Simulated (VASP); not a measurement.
Input of a VASP 6.6.1 run:

Contents of INCAR:

```
SYSTEM = ScAlC2N2
PREC = Accurate
ENCUT = 520
EDIFF = 1E-6
ISMEAR = 0
SIGMA = 0.1
LREAL = .False.
LASPH = .True.
NELM = 80
ALGO = Normal
ISIF = 2
LWAVE = .False.
LCHARG = .False.
GGA = PE
NBANDS = 25
```

File KPOINTS:

```
regular mesh
0
Gamma
  4 4 4
  0 0 0
```

Contents of POSCAR:

```
ScAlC2N2
1.0
    2.9658301391      0.6349322373     -0.2129447122
    0.7061716677      4.0636759585      0.2942234893
    1.3929173714      2.6428479946      5.6147228249
Sc Al C N
1 1 2 2
Direct
    0.0000000000      0.0000000000      0.0000000000
    0.5000000000      0.5000000000      0.5000000000
    0.3164038297      0.1234121715      0.2431204110
    0.6835961703      0.8765878285      0.7568795890
    0.1500099011      0.3745565692      0.3257689973
    0.8499900989      0.6254434308      0.6742310027
```

Potentials or basis: VASP PAW PBE potentials, release 64 (Sc_sv, Al, C, N).

Run with:

```bash
$ cat potpaw_PBE.64/Sc_sv/POTCAR potpaw_PBE.64/Al/POTCAR potpaw_PBE.64/C/POTCAR potpaw_PBE.64/N/POTCAR > POTCAR
$ mpirun -np 1 vasp_std > vasp.out
```

Problem. Estimate the largest force.

Solution. 0.115 eV/Å.

Problem. Estimate the band gap on the k mesh.

Solution. Zero (bands 16 and 17 overlap by 1.47 eV).

Problem. Predict the pressure.

Solution. 0.6 GPa.

Forces in eV/Å, atoms in the order of the input:
```
Sc   0.000  0.000  0.000
Al   0.000  0.000  0.000
C    0.024 -0.109 -0.026
C   -0.024  0.109  0.026
N   -0.015  0.083  0.078
N    0.015 -0.083 -0.078
```

Caveat: the k points lie up to 0.56 Å⁻¹ apart, too coarse for converged energies and pressures of a metal.

Timing: the PBE single point behind this (6 atoms in its input) took 25 s on one MPI rank of Intel Xeon 6975P-C (Granite Rapids). The host was shared, so the time is rough.
